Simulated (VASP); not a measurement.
A run of VASP 6.6.1 is set up as follows.

The input INCAR:

```
SYSTEM = SiO2
  ALGO = Normal
  EDIFF = 1E-6
  ENCUT = 600
  GGA = CA
  GGA_COMPAT = .FALSE.
  ISIF = 2
  ISMEAR = 0
  LASPH = .TRUE.
  LCHARG = .FALSE.
  LREAL = .FALSE.
  LWAVE = .FALSE.
  NBANDS = 25
  NELM = 120
  PREC = Accurate
  SIGMA = 0.05
```

File KPOINTS:

```
k-points
0
G
  6 6 8
  0 0 0
```

File POSCAR:

```
SiO2
1.0
    4.1548619926      0.0000000000      0.0000000000
    0.0000000000      4.1548619926      0.0000000000
    0.0000000000      0.0000000000      2.6614337312
Si O
2 4
Direct
    0.5000000000      0.5000000000      0.5000000000
    0.0000000000      0.0000000000      0.0000000000
    0.6944352006      0.7223542988     -0.1307565903
    0.1944352006      0.8055647994      0.5000000000
    0.3055647994      0.3055647994      0.0000000000
    0.8055647994      0.1944352006      0.5000000000
```

Potentials or basis: VASP PAW LDA potentials, release 64 (Si, O).

Command:

```sh
$ cat potpaw_LDA.64/Si/POTCAR potpaw_LDA.64/O/POTCAR > POTCAR
$ mpirun -np 1 vasp_std > vasp.out
```

(1) What does it give for the band gap on the k mesh?

(2) Predict the largest force.

(3) Predict the pressure.

Answers

(1) 5.14 eV.

(2) 5.581 eV/Å.

(3) 7.8 GPa.

Caveat: the cell differs from its parent crystal (atom 3 (O) moved by +0.116 Å along [0 1 0] and -0.348 Å along [0 0 1]); the cell stands under pressure; forces of over 1 eV/Å act on the atoms, so gaps and moduli don't describe the material at rest.

Timing: the LDA single point behind this (6 atoms in its input) needed 3.9 min of wall time on one MPI rank of Intel Xeon 8259CL. The host was shared, so the time is rough.
